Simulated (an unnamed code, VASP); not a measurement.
## One calculation of InSb, two programs

```
CELL_PARAMETERS angstrom
-0.13719 3.27350 3.27350
3.27350 -0.13719 3.27350
3.27350 3.27350 -0.13719
ATOMIC_POSITIONS crystal
In 0.99674 0.99674 0.99674
Sb 0.25326 0.25326 0.25326
```

Change from the starting cell: epitaxial_111 strain +4.0%.

Alike in both runs: task single point; functional r2SCAN; k mesh 6 × 6 × 6; occupations fermi-dirac, width 0.02 eV; no spin polarisation.

```csv
,VASP,unnamed code
version,VASP 6.6.1,unnamed code
potentials or method,"VASP PAW PBE potentials, release 64 (In_d, Sb)","plane waves, PAW"
plane-wave cutoff (eV),520,500
valence electrons in the cell,18,28
```

|  | VASP | unnamed code | unnamed code less VASP |
| --- | --- | --- | --- |
| pressure (GPa) | -2.1 | -2.1 | 0.00 |
| traceless stress, the component that is largest in VASP (GPa) | 1.05 | 1.05 | -0.004 |

VASP's potentials were made for PBE, not for r2SCAN. VASP's potentials hold 18 valence electrons a cell and the unnamed code's 28, so a difference there can come from the potentials and not from the codes.

Neither program's run includes spin-orbit coupling.

Run times:

- unnamed code: 4.5 s of wall time on 2 threads of an AMD EPYC 7R13 (Zen 3), started by `dft run input.yaml --threads 2 --pin off --max-ram 29491MiB --backend cpu --events-out ev --progress --plain --runs-dir out`.

Each run was timed once on a host shared with other jobs, which can slow it. A time includes anything else that the run computed. The unnamed code was a development build. These times show the scale of the cost.
